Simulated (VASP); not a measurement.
# NaCdIn (P-6m2) in VASP: a series of runs

Runs on NaCdIn. Level: PBE. Tasks: single point, relaxation of shape and atoms at fixed volume.

Program: VASP 6.6.1. These are calculated values, not measurements. Logs are shortened: lines on timing, memory, paths and dates and some standing lists are left out, and cuts for length are marked.

### 1 The cell of the first run

The structure is hexagonal, space group P-6m2 (No. 187). Conventional cell: a = 5.202 Å, b = 5.202 Å, c = 3.522 Å, α = 90.00°, β = 90.00°, γ = 120.00°. Na (site symmetry -6m2) has 6 Cd at 3.48 Å and 6 In at 3.48 Å and 2 Na at 3.52 Å within 4.6 Å. Cd (site symmetry -6m2) has 3 In at 3.00 Å and 6 Na at 3.48 Å and 2 Cd at 3.52 Å within 4.0 Å. Within 4.0 Å of In (site symmetry -6m2) lie 3 Cd at 3.00 Å and 6 Na at 3.48 Å and 2 In at 3.52 Å.

### 2 Single point, PBE (27.51 Å³/atom)

File INCAR:

```
SYSTEM = NaCdIn
PREC     = Accurate       ! precision mode
ENCUT    = 520            ! plane-wave cutoff, eV
EDIFF    = 1E-6           ! SCF threshold, eV
ISMEAR   = 0              ! smearing method
SIGMA    = 0.1            ! smearing width, eV
LREAL    = .FALSE.        ! projectors in reciprocal space
LASPH    = .TRUE.         ! aspherical terms in the spheres
NELM     = 80             ! most SCF steps
ALGO     = Fast           ! electronic algorithm
ISIF     = 2              ! what is computed and relaxed
LWAVE    = .FALSE.        ! write WAVECAR
LCHARG   = .FALSE.        ! write CHGCAR
GGA      = PE             ! functional
NBANDS   = 23             ! bands
```

File KPOINTS:

```
Automatic mesh
0
G
  12 12 14
  0 0 0
```

File POSCAR:

```
NaCdIn
1.0
    5.2018693541      0.0000000028      0.0000000000
   -2.6009346794      4.5049510064      0.0000000000
    0.0000000000      0.0000000000      3.5222114024
Na Cd In
1 1 1
Direct
    0.0000000000      0.0000000000      0.0000000000
    0.6666666667      0.3333333333      0.5000000000
    0.3333333333      0.6666666667      0.5000000000
```

Potentials or basis: VASP PAW PBE potentials, release 64 (Na_pv, Cd, In_d).

Command:

```console
cat potpaw_PBE.64/Na_pv/POTCAR potpaw_PBE.64/Cd/POTCAR potpaw_PBE.64/In_d/POTCAR > POTCAR
mpirun -np 1 vasp_std > vasp.out
```

OUTCAR:

```text
SYSTEM = NaCdIn
   PREC = Accurate
   ENCUT = 520
   EDIFF = 1E-6
   ISMEAR = 0
   LREAL = .FALSE.
   LASPH = .TRUE.
   NELM = 80
   ISIF = 2
   GGA = PE

 ion  position               nearest neighbor table
   1  0.000  0.000  0.000-
   2  0.667  0.333  0.500-   3 3.00   3 3.00   3 3.00
   3  0.333  0.667  0.500-   2 3.00   2 3.00   2 3.00

  LATTYP: Found a hexagonal cell.
 ALAT       =     5.2018693541
 C/A-ratio  =     0.6771049334

  Lattice vectors:

 A1 = (   5.2018693541,   0.0000000028,   0.0000000000)
 A2 = (  -2.6009346794,   4.5049510064,   0.0000000000)
 A3 = (   0.0000000000,   0.0000000000,   3.5222114024)

Analysis of symmetry for initial positions (statically):
=====================================================================
 Subroutine PRICEL returns:
 Original cell was already a primitive cell.

 Routine SETGRP: Setting up the symmetry group for a
 hexagonal supercell.

 Subroutine GETGRP returns: Found 12 space group operations
 (whereof 12 operations were pure point group operations)
 out of a pool of 24 trial point group operations.

The static configuration has the point symmetry D_3h.

Analysis of symmetry for dynamics (positions and initial velocities):
=====================================================================
 Subroutine PRICEL returns:
 Original cell was already a primitive cell.

 Routine SETGRP: Setting up the symmetry group for a
 hexagonal supercell.

 Subroutine GETGRP returns: Found 12 space group operations
 (whereof 12 operations were pure point group operations)
 out of a pool of 24 trial point group operations.

The dynamic configuration has the point symmetry D_3h.

 Subroutine INISYM returns: Found 12 space group operations
 (whereof 12 operations are pure point group operations),
 and found     1 'primitive' translations

----------------------------------------------------------------------------------------

                                     Primitive cell

  volume of cell :      82.5401

  direct lattice vectors                    reciprocal lattice vectors
     5.201869354  0.000000003  0.000000000     0.192238584  0.110988998  0.000000000
    -2.600934679  4.504951006  0.000000000    -0.000000000  0.221977997  0.000000000
     0.000000000  0.000000000  3.522211402     0.000000000  0.000000000  0.283912544

  length of vectors
     5.201869354  5.201869354  3.522211402     0.221977997  0.221977997  0.283912544

  position of ions in fractional coordinates (direct lattice)
     0.000000000  0.000000000  0.000000000
     0.666666667  0.333333333  0.500000000
     0.333333333  0.666666667  0.500000000

  ion indices of the primitive-cell ions
   primitive index   ion index
                 1           1
                 2           2
                 3           3

----------------------------------------------------------------------------------------

 KPOINTS: Automatic mesh

Automatic generation of k-mesh.
 Grid dimensions read from file:
 generate k-points for:   12   12   14

 Generating k-lattice:

  Cartesian coordinates                     Fractional coordinates (reciprocal lattice)
     0.016019882  0.009249083  0.000000000     0.083333333 -0.000000000  0.000000000
    -0.000000000  0.018498166  0.000000000     0.000000000  0.083333333  0.000000000
     0.000000000  0.000000000  0.020279467     0.000000000  0.000000000  0.071428571

  Length of vectors
     0.018498166  0.018498166  0.020279467

  Shift w.r.t. Gamma in fractional coordinates (k-lattice)
     0.000000000  0.000000000  0.000000000

 Subroutine IBZKPT returns following result:
 ===========================================

 Found    152 irreducible k-points:

 Following reciprocal coordinates:
            Coordinates               Weight
  0.000000  0.000000  0.000000      1.000000
  0.083333  0.000000  0.000000      6.000000
  0.166667  0.000000  0.000000      6.000000
  0.250000  0.000000  0.000000      6.000000
  0.333333  0.000000  0.000000      6.000000
  0.416667  0.000000  0.000000      6.000000
[... 16 lines left out ...]
  0.250000  0.000000  0.071429     12.000000
  0.333333  0.000000  0.071429     12.000000
 [... further k-points ...]
   k-points           NKPTS =    152   k-points in BZ     NKDIM =    152   number of bands    NBANDS=     23
   number of dos      NEDOS =    301   number of ions     NIONS =      3
   total plane-waves  NPLWV =  44800
   dimension x,y,z NGX =    40 NGY =   40 NGZ =   28
   dimension x,y,z NGXF=    80 NGYF=   80 NGZF=   56
   ions per type =               1   1   1
   NGX,Y,Z   is equivalent  to a cutoff of  12.78, 12.78, 13.22 a.u.
   NGXF,Y,Z  is equivalent  to a cutoff of  25.57, 25.57, 26.43 a.u.
 SYSTEM =  NaCdIn
   PREC   = accura    normal or accurate (medium, high low for compatibility)
   ISTART =      0    job   : 0-new  1-cont  2-samecut
   ICHARG =      2    charge: 1-file 2-atom 10-const
   ISPIN  =      1    spin polarized calculation?
   LNONCOLLINEAR =      F non collinear calculations
   LSORBIT =      F    spin-orbit coupling
   LASPH  =      T    aspherical Exc in radial PAW
   ENCUT  =  520.0 eV  38.22 Ry    6.18 a.u.   9.67  9.67  6.55*2*pi/ulx,y,z
   NELM   =     80;   NELMIN=  2; NELMDL= -5     # of ELM steps
   EDIFF  = 0.1E-05   stopping-criterion for ELM
   LREAL  =      F    real-space projection
   EDIFFG = 0.1E-04   stopping-criterion for IOM
   NSW    =      0    number of steps for IOM
   IBRION =     -1    ionic relax: 0-MD 1-quasi-New 2-CG
   NFREE  =      0    steps in history (QN), initial steepest desc. (CG)
   ISIF   =      2    stress and relaxation
   ISYM   =      2    0-nonsym 1-usesym 2-fastsym
   POTIM  = 0.5000    time-step for ionic-motion
   TEBEG  =    0.0;   TEEND  =   0.0 temperature during run
   PSTRESS=    0.0 pullay stress
   NELECT =      32.0000    total number of electrons
   NUPDOWN=      -1.0000    fix difference up-down
   EMIN   =  10.00;   EMAX   =-10.00  energy-range for DOS
   EFERMI =   0.00;   METHOD = LEGACY
   ISMEAR =     0;   SIGMA  =   0.10  broadening in eV -4-tet -1-fermi 0-gaus
   EFERMI_NEDOS =   21; number of points for ismear=-14 and -15
   IALGO  =     68    algorithm
   IMIX   =      4    mixing-type and parameters
     AMIX     =   0.40;   BMIX     =  1.00
     AMIX_MAG =   1.60;   BMIX_MAG =  1.00
  volume/ion in A,a.u.               =      27.51       185.67
  Fermi-wavevector in a.u.,A,eV,Ry     =   1.193722  2.255807 19.387922  1.424972
  Thomas-Fermi vector in A             =   2.329729
   LORBIT       =      0    0 simple, 1 ext, 2 COOP (PROOUT), +10 PAW based schemes
   GGA     = PE    functional components
   LHFCALC =     F    Hartree Fock is set to
   AEXX    =    0.0000 exact exchange contribution
   IVDW    =     0    specifies the selected vdW correction
   LEPSILON=     F    determine dielectric tensor
   LRPA    =     F    only Hartree local field effects (RPA)
 non-spin polarized calculation
 RMM-DIIS sequential band-by-band and
 Gauss-broadening in eV      SIGMA  =   0.10
  energy-cutoff  :      520.00
  volume of cell :       82.54
 maximum number of plane-waves:      2257
 NGX is ok and might be reduce to    40

 number of electron      32.0000003 magnetization

 Free energy of the ion-electron system (eV)
  ---------------------------------------------------
  ext. energy  EPLUGINS =         0.00000000
  ---------------------------------------------------
  free energy    TOTEN  =        -5.01797984 eV

  energy without entropy =       -5.01183632  energy(sigma->0) =       -5.01490808

 E-fermi :   3.0752     XC(G=0):  -9.0146

 val. band max:        3.0723566195   @ k =   0.0833   0.0000   0.2857
 cond. band min:       3.0973620320   @ k =   0.1667   0.1667   0.3571
 fundamental gap:      0.0250054126
 Fermi energy:         3.0751927437

 k-point     1 :       0.0000    0.0000    0.0000
  band No.  band energies     occupation
      1     -21.4553      2.00000
      2     -21.4553      2.00000
      3     -21.4536      2.00000
      4     -11.4665      2.00000
      5     -11.3501      2.00000
      6     -11.3501      2.00000
[... 15 lines left out ...]
     22      10.7378      0.00000
     23      13.9574      0.00000

 k-point     2 :       0.0833    0.0000    0.0000
  band No.  band energies     occupation
      1     -21.4554      2.00000
      2     -21.4553      2.00000
      3     -21.4536      2.00000
      4     -11.4661      2.00000
      5     -11.3508      2.00000
      6     -11.3501      2.00000
[... 15 lines left out ...]
     22      10.7765      0.00000
     23      13.7271      0.00000

 k-point     3 :       0.1667    0.0000    0.0000
  band No.  band energies     occupation
      1     -21.4555      2.00000
      2     -21.4554      2.00000
      3     -21.4536      2.00000
      4     -11.4652      2.00000
      5     -11.3528      2.00000
      6     -11.3501      2.00000
[... 15 lines left out ...]
     22      10.8926      0.00000
     23      13.1643      0.00000

 k-point     4 :       0.2500    0.0000    0.0000
  band No.  band energies     occupation
      1     -21.4558      2.00000
      2     -21.4554      2.00000
      3     -21.4536      2.00000
      4     -11.4638      2.00000
      5     -11.3554      2.00000
      6     -11.3500      2.00000
[... 15 lines left out ...]
     22      11.0873      0.00000
     23      12.4762      0.00000

 k-point     5 :       0.3333    0.0000    0.0000
  band No.  band energies     occupation
      1     -21.4560      2.00000
      2     -21.4554      2.00000
      3     -21.4536      2.00000
      4     -11.4625      2.00000
      5     -11.3581      2.00000
      6     -11.3500      2.00000
[... 15 lines left out ...]
     22      11.3654      0.00000
     23      11.8042      0.00000

 k-point     6 :       0.4167    0.0000    0.0000
  band No.  band energies     occupation
      1     -21.4561      2.00000
      2     -21.4555      2.00000
      3     -21.4536      2.00000
      4     -11.4615      2.00000
      5     -11.3602      2.00000
      6     -11.3499      2.00000
[... 15 lines left out ...]
     22      11.2700      0.00000
     23      11.6903      0.00000

 k-point     7 :       0.5000    0.0000    0.0000
  band No.  band energies     occupation
      1     -21.4562      2.00000
      2     -21.4555      2.00000
      3     -21.4536      2.00000
      4     -11.4612      2.00000
      5     -11.3609      2.00000
      6     -11.3499      2.00000
[... 353 lines left out ...]
     22      11.6258      0.00000
     23      13.3472      0.00000

 k-point    21 :       0.0833    0.0000    0.0714
  band No.  band energies     occupation
      1     -21.4553      2.00000
      2     -21.4552      2.00000
      3     -21.4551      2.00000
      4     -11.4569      2.00000
      5     -11.3504      2.00000
      6     -11.3497      2.00000
[... 15 lines left out ...]
     22      11.6589      0.00000
     23      13.0100      0.00000

 k-point    22 :       0.1667    0.0000    0.0714
  band No.  band energies     occupation
      1     -21.4554      2.00000
      2     -21.4553      2.00000
      3     -21.4552      2.00000
      4     -11.4559      2.00000
      5     -11.3523      2.00000
      6     -11.3496      2.00000
[... 15 lines left out ...]
     22      11.7417      0.00000
     23      12.3382      0.00000

 k-point    23 :       0.2500    0.0000    0.0714
  band No.  band energies     occupation
      1     -21.4556      2.00000
      2     -21.4553      2.00000
      3     -21.4552      2.00000
      4     -11.4545      2.00000
      5     -11.3549      2.00000
      6     -11.3496      2.00000
[... 15 lines left out ...]
     22      11.4816      0.00000
     23      12.0229      0.00000

 k-point    24 :       0.3333    0.0000    0.0714
  band No.  band energies     occupation
      1     -21.4558      2.00000
      2     -21.4553      2.00000
      3     -21.4552      2.00000
      4     -11.4532      2.00000
      5     -11.3576      2.00000
      6     -11.3495      2.00000
[... 15 lines left out ...]
     22      10.9161      0.00000
     23      12.2323      0.00000

 [... further k-points ...]

------------------------ aborting loop because EDIFF is reached ----------------------------------------

  FORCE on cell =-STRESS in cart. coord.  units (eV):
  Direction    XX          YY          ZZ          XY          YZ          ZX
  --------------------------------------------------------------------------------------
  -------------------------------------------------------------------------------------
  Total       -0.6066109     -0.6066109     -0.6300944     -0.0000000      0.0000000      0.0000000
  in kB      -11.7748629    -11.7748629    -12.2306993     -0.0000000      0.0000000      0.0000000
  external PRESSURE =     -11.9268084 kB  Pullay stress =       0.0000000 kB

 VOLUME and BASIS-vectors are now :
 -----------------------------------------------------------------------------
  energy-cutoff  :      520.00
  volume of cell :       82.54
      direct lattice vectors                 reciprocal lattice vectors
     5.201869354  0.000000003  0.000000000     0.192238584  0.110988998  0.000000000
    -2.600934679  4.504951006  0.000000000    -0.000000000  0.221977997  0.000000000
     0.000000000  0.000000000  3.522211402     0.000000000  0.000000000  0.283912544

 POSITION                                       TOTAL-FORCE (eV/Angst)
 -----------------------------------------------------------------------------------
      0.00000      0.00000      0.00000         0.000000     -0.000000      0.000000
      2.60093      1.50165      1.76111        -0.000000     -0.000000      0.000000
     -0.00000      3.00330      1.76111        -0.000000      0.000000      0.000000
 -----------------------------------------------------------------------------------
    total drift:                                0.000000     -0.000000      0.000000

  FREE ENERGIE OF THE ION-ELECTRON SYSTEM (eV)
  ---------------------------------------------------
  free  energy   TOTEN  =        -5.0179798385 eV

  energy  without entropy=       -5.0118363246  energy(sigma->0) =       -5.01490808
```

Run time: 3.1 min. Hardware: 1 thread of Intel Xeon Platinum 8488C (Sapphire Rapids), shared host; peak memory 0.43 GiB.

Results:

| Property | Result |
| --- | --- |
| Free energy | -5.0180 eV |
| Pressure | -1.2 GPa |
| Band gap on the k mesh | zero (bands 16 and 17 overlap by 2.85 eV) |

Levels at points of the mesh, in eV from the Fermi level:
```csv
k point,band 14,band 15,band 16,band 17,band 18,band 19
"(0.00, 0.00, 0.00)",-7.38,-0.36,0.23,0.23,2.38,2.38
"(0.50, 0.00, 0.00)",-6.05,-4.59,-1.11,0.20,5.99,6.43
"(0.00, 0.00, 0.50)",-5.02,-2.61,2.12,2.12,2.31,3.06
"(0.50, 0.00, 0.50)",-3.95,-2.31,-1.27,0.19,0.68,2.55
```

Caveat: spin-orbit coupling is left out, which moves the levels of the heavy elements.

(Part 1 of 2 ends here.)

The gap in the log of VASP goes by the Fermi energy; the results here count the filled bands.